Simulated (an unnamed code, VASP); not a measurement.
TiC3: VASP beside the unnamed code

```xyz
4
Lattice="3.0933 0.0000 0.0000 0.0000 3.0933 0.0000 0.0000 0.0000 4.1629" Properties=species:S:1:pos:R:3 pbc="T T T"
Ti    0.0000    0.0000    0.0000
C     1.5467    1.5467    3.4876
C     1.5467    1.5467    0.6754
C     0.0000    0.0000    2.0815
```

Alike in both runs: functional PBE; k mesh 5 × 5 × 4; occupations gaussian, width 0.2 eV; no spin polarisation.

The unnamed code relaxed the structure, and its values are those at the end. VASP's run is a single point on that final structure, the one shown.

|  | VASP | unnamed code |
| --- | --- | --- |
| version | VASP 6.6.1 | unnamed code |
| potentials or method | VASP PAW PBE potentials, release 64 (Ti_sv, C) | scalar-relativistic, plane waves, PAW |
| plane-wave cutoff (eV) | 600 | 420 |
| valence electrons in the cell | 24 | 24 |

The unnamed code gave:

- gap on the k mesh at the Fermi level (eV): none
- pressure (GPa): -0.2
- rms of the force components (eV/Å): 0.000

Problem. Estimate VASP's values.

Solution. gap on the k mesh at the Fermi level (eV): none; pressure (GPa): 0.0; rms of the force components (eV/Å): 0.046.

A gap of «none» marks a metal or a gap that the smearing closes. The functional is the same, so the differences come from potentials, cutoffs and numerics.

The k mesh is coarse, so the values compare programs but aren't converged.

Cost of the runs:

|  | VASP | unnamed code |
| --- | --- | --- |
| wall time | not given | 5.4 s |
| run on | 1 core | 1 thread |
| processor | Intel Xeon 8259CL | AMD EPYC 9R45 (Zen 5) |
| launch command | `mpirun -np 1 vasp_std > vasp.out` | `dft run input.yaml --threads 1 --pin off --max-ram 2560MiB --backend cpu --events-out ev --progress --plain --runs-dir out` |

Each run was timed once on a host shared with other jobs, which can slow it. The unnamed code's time covers its whole relaxation, of 12 steps. The unnamed code was a development build. These times show the scale of the cost.
